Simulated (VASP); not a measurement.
Write the native input for VASP 6.6.1 that does the following.

* Task: single point
* Functional: PBE
* Potentials or basis: VASP PAW PBE potentials, release 64 (Bi_d, Se)
* Cutoff: 520 eV
* k mesh: 6 × 6 × 6
* Occupations: gaussian, width 0.05 eV
* Spin: no spin polarisation
* Dipole correction: no
* Further INCAR settings: ALGO = Normal; EDIFF = 1e-06; NBANDS = 32

The structure of Bi2Se3 lies in POSCAR:

```
Bi2Se3
1.0
    2.0936564891      1.2087731376      9.9123281612
   -2.0936564891      1.2087731376      9.9123281612
    0.0000000000     -2.4175462751      9.9123281612
Bi Se
2 3
Direct
    0.3955941725      0.3955941725      0.3955941725
    0.6044058275      0.6044058275      0.6044058275
    0.0000000000      0.0000000000      0.0000000000
    0.2210304535      0.2210304535      0.2210304535
    0.7789695465      0.7789695465      0.7789695465
```

This cell differs from its parent crystal: strain +0.000 along x and y, -0.050 along z.

The input as run:

INCAR

```
  ALGO = Normal
  EDIFF = 1E-6
  ENCUT = 520
  GGA = PE
  ISIF = 2
  ISMEAR = 0
  LASPH = T
  LCHARG = F
  LREAL = F
  LWAVE = F
  NBANDS = 32
  NELM = 60
  PREC = Accurate
  SIGMA = 0.05
```

KPOINTS

```
k-points
0
Gamma
  6 6 6
```

Potentials or basis: VASP PAW PBE potentials, release 64 (Bi_d, Se).

Run with:

```console
$ cat potpaw_PBE.64/Bi_d/POTCAR potpaw_PBE.64/Se/POTCAR > POTCAR
$ mpirun -np 1 vasp_std > vasp.out
```

Results of the run:

```yaml
Pressure: 2.8 GPa
Largest_force: 0.563 eV/Å
Band_gap_on_the_k_mesh: 0.48 eV (least direct gap 0.50 eV)
```

Caveat: the cell differs from its parent crystal (strain +0.000 along x and y, -0.050 along z); spin-orbit coupling is left out, which moves the levels of the heavy elements.

Wall time 23 min on 1 thread of Intel Xeon 8259CL (shared host), peak memory 0.95 GiB.
